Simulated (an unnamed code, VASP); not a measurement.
**GdN: VASP beside the unnamed code**

INCAR

```
ALGO = Normal
EDIFF = 1E-6
ENCUT = 520
GGA = PE
ISIF = 2
ISMEAR = 0
ISPIN = 2
LASPH = True
LCHARG = False
LMAXMIX = 6
LORBIT = 11
LREAL = False
LWAVE = False
MAGMOM = 7 7 0 0
NBANDS = 35
NELM = 150
PREC = Accurate
SIGMA = 0.05
```

Contents of KPOINTS:

```
k-points
0
Gamma
  8 8 6
```

File POSCAR:

```
GdN
1.0
    0.0000000000      2.4922853439     -2.4922853439
    0.0000000000      2.4922853439      2.4922853439
    4.9845706878      0.0000000000      0.0000000000
Gd N
2 2
Direct
    0.0000000000      0.0000000000      0.0000000000
    0.5000000000      0.5000000000      0.5000000000
    0.0000000000      1.0000000000      0.5000000000
    0.5000000000      1.5000000000      1.0000000000
```

Input for the unnamed code:

```yaml
crystal:
  lattice:
    - [0.0, 2.4922853439, -2.4922853439]
    - [0.0, 2.4922853439, 2.4922853439]
    - [4.9845706878, 0.0, 0.0]
  atoms:
    - { symbol: Gd, position: [0.0, 0.0, 0.0], spin: 7.0 }
    - { symbol: "N", position: [0.0, 1.0, 0.5] }
    - { symbol: Gd, position: [0.5, 0.5, 0.5], spin: 7.0 }
    - { symbol: "N", position: [0.5, 1.5, 1.0] }
basis:
  ecutwfc: 420
  ecutrho_ratio: 4
kpoints:
  mp_grid: { grid: [8, 8, 6] }
hamiltonian:
  xc: pbe
scf:
  occupations: { method: gaussian, width: 0.05 }
  lower_state_search: "off"
output:
  forces: true
  stress: true
  eigenvalues: true
  populations: true
magnetization:
  spin_polarized: true
```

Alike in both runs: task single point; functional PBE; k mesh 8 × 8 × 6; occupations gaussian, width 0.05 eV; collinear spin.

|  | VASP | unnamed code |
| --- | --- | --- |
| version | VASP 6.6.1 | unnamed code |
| potentials or method | VASP PAW PBE potentials, release 64 (Gd, N) | scalar-relativistic, plane waves, PAW |
| plane-wave cutoff (eV) | 520 | 420 |
| valence electrons in the cell | 46 | 46 |

VASP gave:

| Item | Value |
| --- | --- |
| gap on the k mesh at the Fermi level (eV) | none |
| pressure (GPa) | 0.1 |
| net moment per atom (μB) | 3.50 |
| size of the moment on the site where the two differ most (μB) | 6.80 |

Task: Which values does the unnamed code return?

Result: gap on the k mesh at the Fermi level (eV): none; pressure (GPa): -0.1; net moment per atom (μB): 3.50; size of the moment on the site where the two differ most (μB): 6.87.

Site moments also hang on the region over which each program counts them. A gap of «none» marks a metal or a gap that the smearing closes. With one functional, cell and mesh, what is left measures potentials, basis and numerics.

Spin-orbit coupling is off throughout.

Cost of the runs:

|  | VASP | unnamed code |
| --- | --- | --- |
| wall time | not given | 8.6 s |
| run on | 1 core | 2 threads |
| processor | virtual AMD Turin | Intel Xeon Platinum 8488C (Sapphire Rapids) |
| launch command | `mpirun -np 1 vasp_std > vasp.out` | `dft run input.yaml --threads 2 --pin off --max-ram 5120MiB --backend cpu --events-out ev --progress --plain --runs-dir out` |

Each run was timed once on a shared host, so it is rough. A time includes anything else that the run computed. The unnamed code was a development build. These times show the scale of the cost.
